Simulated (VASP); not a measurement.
# ZrGa3 (I4/mmm) in VASP: a series of runs, part 2 of 2

VASP 6.6.1. The steps go on from the part before.

## 4. Electric field gradients, LDA (18.24 Å³/atom)

This run uses another cell than the first one, of 18.24 Å³/atom.

INCAR reads:

```
SYSTEM = ZrGa3
  PREC = Accurate
  ENCUT = 520
  EDIFF = 1E-8
  ISMEAR = -1
  SIGMA = 0.03
  LREAL = .False.
  LASPH = .True.
  NELM = 60
  ALGO = Normal
  ISIF = 2
  LWAVE = .False.
  LCHARG = .False.
  GGA = CA
  LEFG = .True.
  NBANDS = 34
```

KPOINTS reads:

```
regular mesh
0
Gamma
  12 12 12
  0 0 0
```

POSCAR reads:

```
ZrGa3
1.0
   -2.0244412589      2.0244412589      4.4501001635
    2.0244412589     -2.0244412589      4.4501001635
    2.0244412589      2.0244412589     -4.4501001635
Zr Ga
1 3
Direct
    0.0000000000      0.0000000000      0.0000000000
    0.5000000000      0.5000000000      0.0000000000
    0.7500000000      0.2500000000      0.5000000000
    0.2500000000      0.7500000000      0.5000000000
```

Potentials or basis: VASP PAW LDA potentials, release 64 (Zr_sv, Ga_d).

On the command line:

```sh
$ cat potpaw_LDA.64/Zr_sv/POTCAR potpaw_LDA.64/Ga_d/POTCAR > POTCAR
$ mpirun -np 1 vasp_std > vasp.out
```

OUTCAR:

```text
SYSTEM = ZrGa3
   PREC = Accurate
   ENCUT = 520
   EDIFF = 1E-8
   ISMEAR = -1
   LREAL = .False.
   LASPH = .True.
   NELM = 60
   ISIF = 2
   GGA = CA

 ion  position               nearest neighbor table
   1  0.000  0.000  0.000-   2 2.86   2 2.86   2 2.86   2 2.86   4 3.01   3 3.01   4 3.01   3 3.01
                             3 3.01   3 3.01   4 3.01   4 3.01
   2  0.500  0.500  0.000-   1 2.86   1 2.86   1 2.86   1 2.86
   3  0.750  0.250  0.500-   4 2.86   4 2.86   4 2.86   4 2.86   1 3.01   1 3.01   1 3.01   1 3.01

   4  0.250  0.750  0.500-   3 2.86   3 2.86   3 2.86   3 2.86   1 3.01   1 3.01   1 3.01   1 3.01

  LATTYP: Found a body centered tetragonal cell.
 ALAT       =     4.0488825178
 C/A-ratio  =     2.1981868547

  Lattice vectors:

 A1 = (  -2.0244412589,   2.0244412589,   4.4501001635)
 A2 = (   2.0244412589,  -2.0244412589,   4.4501001635)
 A3 = (   2.0244412589,   2.0244412589,  -4.4501001635)

Analysis of symmetry for initial positions (statically):
=====================================================================
 Subroutine PRICEL returns:
 Original cell was already a primitive cell.

 Routine SETGRP: Setting up the symmetry group for a
 body centered tetragonal supercell.

 Subroutine GETGRP returns: Found 16 space group operations
 (whereof 16 operations were pure point group operations)
 out of a pool of 16 trial point group operations.

The static configuration has the point symmetry D_4h.

Analysis of symmetry for dynamics (positions and initial velocities):
=====================================================================
[... 1059 lines left out ...]

  FORCE on cell =-STRESS in cart. coord.  units (eV):
  Direction    XX          YY          ZZ          XY          YZ          ZX
  --------------------------------------------------------------------------------------
  -------------------------------------------------------------------------------------
  Total       -5.7504454     -5.7504454     -1.9022695      0.0000000      0.0000000      0.0000000
  in kB     -126.2908624   -126.2908624    -41.7775042      0.0000000      0.0000000      0.0000000
  external PRESSURE =     -98.1197430 kB  Pullay stress =       0.0000000 kB

 VOLUME and BASIS-vectors are now :
 -----------------------------------------------------------------------------
  energy-cutoff  :      520.00
  volume of cell :       72.95
      direct lattice vectors                 reciprocal lattice vectors
    -2.024441259  2.024441259  4.450100164     0.000000000  0.246981728  0.112357022
     2.024441259 -2.024441259  4.450100164     0.246981728  0.000000000  0.112357022
     2.024441259  2.024441259 -4.450100164     0.246981728  0.246981728  0.000000000

 POSITION                                       TOTAL-FORCE (eV/Angst)
 -----------------------------------------------------------------------------------
      0.00000      0.00000      0.00000         0.000000      0.000000      0.000000
      0.00000      0.00000      4.45010         0.000000      0.000000      0.000000
     -0.00000      2.02444      2.22505        -0.000000     -0.000000     -0.000000
      2.02444     -0.00000      2.22505         0.000000      0.000000      0.000000
 -----------------------------------------------------------------------------------
    total drift:                               -0.000000     -0.000000      0.000000

  FREE ENERGIE OF THE ION-ELECTRON SYSTEM (eV)
  ---------------------------------------------------
  free  energy   TOTEN  =       -21.9583187470 eV

  energy  without entropy=      -21.9542115947  energy(sigma->0) =      -21.95626517

 Electric field gradients (V/A^2)
---------------------------------------------------------------------
 ion       V_xx      V_yy      V_zz      V_xy      V_xz      V_yz
---------------------------------------------------------------------
   1      21.977    21.977   -43.955    -0.000    -0.000    -0.000
   2     -46.849   -46.849    93.698     0.003     0.003     0.003
   3      22.152    22.152   -44.304     0.003     0.003     0.003
   4      22.152    22.152   -44.304     0.003     0.003     0.003
---------------------------------------------------------------------

 Electric field gradients after diagonalization (V/A^2)
 (convention: |V_zz| > |V_xx| > |V_yy|)
----------------------------------------------------------------------
 ion       V_xx      V_yy      V_zz     asymmetry (V_yy - V_xx)/ V_zz
----------------------------------------------------------------------
   1      21.978    21.977   -43.955       0.000
   2     -46.852   -46.846    93.698       0.000
   3      22.155    22.149   -44.304       0.000
   4      22.155    22.149   -44.304       0.000
----------------------------------------------------------------------

           NMR quadrupolar parameters

 Cq : quadrupolar parameter    Cq=e*Q*V_zz/h
 eta: asymmetry parameters     (V_yy - V_xx)/ V_zz
 Q  : nuclear electric quadrupole moment in mb (millibarn)
----------------------------------------------------------------------
 ion       Cq(MHz)       eta       Q (mb)
----------------------------------------------------------------------
   1      -0.106       0.000       1.000
   2       0.227       0.000       1.000
   3      -0.107       0.000       1.000
   4      -0.107       0.000       1.000
----------------------------------------------------------------------
```

Run time: 16 min. Hardware: 1 thread of AMD EPYC (Zen 3), shared host; peak memory 0.42 GiB.

What came out:

```yaml
Free_energy: -21.9583 eV
Pressure: -9.8 GPa
Band_gap_on_the_k_mesh: zero (an odd number of electrons rules out a gap without spin polarisation)
Largest_electric_field_gradient_by_atom: Zr -44.0; Ga +93.7, -44.3 (each value once) V/Å²
```

Stress tensor (GPa, compression positive):
```
-12.63   0.00   0.00
  0.00 -12.63   0.00
  0.00   0.00  -4.18
```

Electric field gradients, principal values (V/Å²):
| atom | least | middle | greatest (by size) |
| --- | --- | --- | --- |
| 1 Zr | 21.977 | 21.978 | -43.955 |
| 2 Ga | -46.846 | -46.852 | 93.698 |
| 3 Ga | 22.149 | 22.155 | -44.304 |
| 4 Ga | 22.149 | 22.155 | -44.304 |

Caveat: the stress differs along the axes, from -13 to -4 GPa; without QUAD_EFG the Cq values of the log hold for a quadrupole moment of 1 mb, not for the nuclei.

## 5. Summary

```csv
cell,gap on the mesh (eV),pressure (GPa)
"a = 5.153 Å, angles 134.7, 134.7, 66.0°, 4 atoms",none,-4.1
"a = 5.258 Å, angles 135.0, 135.0, 65.5°, 4 atoms",none,-8.4
"a = 5.292 Å, angles 135.0, 135.0, 65.5°, 4 atoms",none,-9.8
```

Alike in all rows: task electric field gradients; level LDA; potentials or basis VASP PAW LDA potentials, release 64 (Zr_sv, Ga_d); no spin polarisation; k mesh 12 × 12 × 12; cutoff (eV) 520; smearing fermi-dirac 0.03 eV.

Caveats: the stress differs along the axes, from -8 to 3 GPa (at least some runs); the stress differs along the axes, from -11 to -3 GPa (at least some runs); the stress differs along the axes, from -13 to -4 GPa (at least some runs).

Absolute energies hang on the potentials; compare differences alone.
